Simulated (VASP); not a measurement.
Set up this calculation in VASP 6.6.1, as the native input.

- Task: single point
- Functional: PBE
- Potentials or basis: VASP PAW PBE potentials, release 64 (Se, Mg)
- Cutoff: 600 eV
- k mesh: 8 × 8 × 8
- Occupations: gaussian, width 0.028 eV
- Spin: no spin polarisation
- Dipole correction: no
- Further INCAR settings: ALGO = Normal; EDIFF = 1e-06; NBANDS = 11

The structure of MgSe lies in POSCAR:

```
MgSe
1.0
    0.0000000000      2.7255000000      2.7255000000
    2.7255000000      0.0000000000      2.7255000000
    2.7255000000      2.7255000000      0.0000000000
Se Mg
1 1
Direct
    0.5000000000      0.5000000000      0.5000000000
    0.0000000000      0.0000000000      0.0000000000
```

These files were run (other wordings do the same):

INCAR

```
SYSTEM = MgSe
ALGO     = Normal         ! electronic algorithm
EDIFF    = 1E-6           ! SCF threshold, eV
ENCUT    = 600            ! plane-wave cutoff, eV
GGA      = PE             ! functional
GGA_COMPAT= .False.      
ISIF     = 2              ! what is computed and relaxed
ISMEAR   = 0              ! smearing method
LASPH    = .True.         ! aspherical terms in the spheres
LCHARG   = .True.         ! write CHGCAR
LELF     = .True.         ! ELF
LREAL    = .False.        ! projectors in reciprocal space
LVHAR    = .True.       
LWAVE    = .False.        ! write WAVECAR
NBANDS   = 11             ! bands
NELM     = 120            ! most SCF steps
PREC     = Accurate       ! precision mode
SIGMA    = 0.028000000000000004 ! smearing width, eV
```

KPOINTS

```
k-points
0
Gamma
  8 8 8
  0 0 0
```

Potentials or basis: VASP PAW PBE potentials, release 64 (Se, Mg).

The run is started by

```bash
$ cat potpaw_PBE.64/Se/POTCAR potpaw_PBE.64/Mg/POTCAR > POTCAR
$ mpirun -np 1 vasp_std > vasp.out
```

Results of the run:

| Item | Value |
| --- | --- |
| Pressure | 1.9 GPa |
| Band gap on the k mesh | 1.80 eV, indirect (least direct gap 2.60 eV) |

Wall time 15 s on 1 thread of Intel(R) Xeon(R) Platinum 8488C (Sapphire Rapids), with other jobs on the host, peak memory 0.17 GiB.
